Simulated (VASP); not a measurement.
Crystal: KRu4.

```
CELL_PARAMETERS angstrom
-3.16306 3.16306 1.97198
3.16306 -3.16306 1.97198
3.16306 3.16306 -1.97198
ATOMIC_POSITIONS crystal
K 0.00000 0.00000 0.00000
Ru 0.60000 0.20000 0.80000
Ru 0.80000 0.60000 0.40000
Ru 0.40000 0.80000 0.20000
Ru 0.20000 0.40000 0.60000
```

The cell was generated, and may not be a known phase.

* Program: VASP 6.6.1
* Task: relaxation of cell and atoms
* Functional: PBE
* Potentials or basis: VASP PAW PBE potentials, release 64 (K_sv, Ru_pv)
* Cutoff: 600 eV
* k mesh: 6 × 6 × 6
* Occupations: gaussian, width 0.1 eV
* Spin: no spin polarisation

At the start: pressure -0.4 GPa; volume 15.78 Å³/atom.

Q: How do energy, volume and symmetry change on relaxing?

A: Over 18 steps the energy falls by 127.3 meV/atom and the volume is 16.68 Å³/atom (+5.7 %); space group I4/m (No. 87, to 0.1 Å) before and after.

The path:
| step | energy change (eV) | largest force (eV/Å) | pressure (GPa) | volume (Å³) |
| --- | --- | --- | --- | --- |
| 1 | 0.0000 | 1.3949 | -0.45 | 78.92 |
| 2 | -0.3306 | 0.9856 | 1.67 | 78.41 |
| 3 | -0.4459 | 0.0426 | 6.26 | 77.91 |
| 4 | -0.5324 | 0.3595 | 0.20 | 82.70 |
| 5 | -0.5338 | 0.3240 | 0.76 | 82.14 |
| 6 | -0.5924 | 0.1297 | -1.36 | 82.89 |
| 7 | -0.5988 | 0.3092 | -2.20 | 83.23 |
| 8 | -0.6181 | 0.1080 | 1.73 | 81.50 |
| 9 | -0.6199 | 0.1496 | 0.83 | 81.88 |
| 10 | -0.6263 | 0.1217 | 0.55 | 82.31 |
| 11 | -0.6330 | 0.0803 | 0.04 | 83.35 |
| 12 | -0.6330 | 0.0803 | -0.03 | 83.44 |
| 13 | -0.6344 | 0.0613 | 0.05 | 83.46 |
| 14 | -0.6355 | 0.0562 | 0.11 | 83.49 |
| 15 | -0.6355 | 0.0602 | 0.14 | 83.50 |
| 16 | -0.6356 | 0.0398 | -0.54 | 83.75 |
| 17 | -0.6359 | 0.0114 | -0.23 | 83.64 |
| 18 | -0.6363 | 0.0070 | 0.04 | 83.41 |

Final structure:
```
K Ru
1.0
    -3.30703    3.30703    1.90674
     3.30703   -3.30703    1.90674
     3.30703    3.30703   -1.90674
K Ru
1 4
Cartesian
  0.0000 0.0000 0.0000
  1.1297 3.9177 0.0000
  0.6107 2.1773 1.9067
  2.1773 -0.6107 1.9067
  2.6963 1.1297 0.0000
```

Time and hardware: the PBE cell relaxation behind this (5 atoms in its input) needed 65 min of wall time on one MPI rank of virtual AMD Turin. Command: `mpirun -np 1 vasp_std > vasp.out`. The host was shared, so the time is rough.
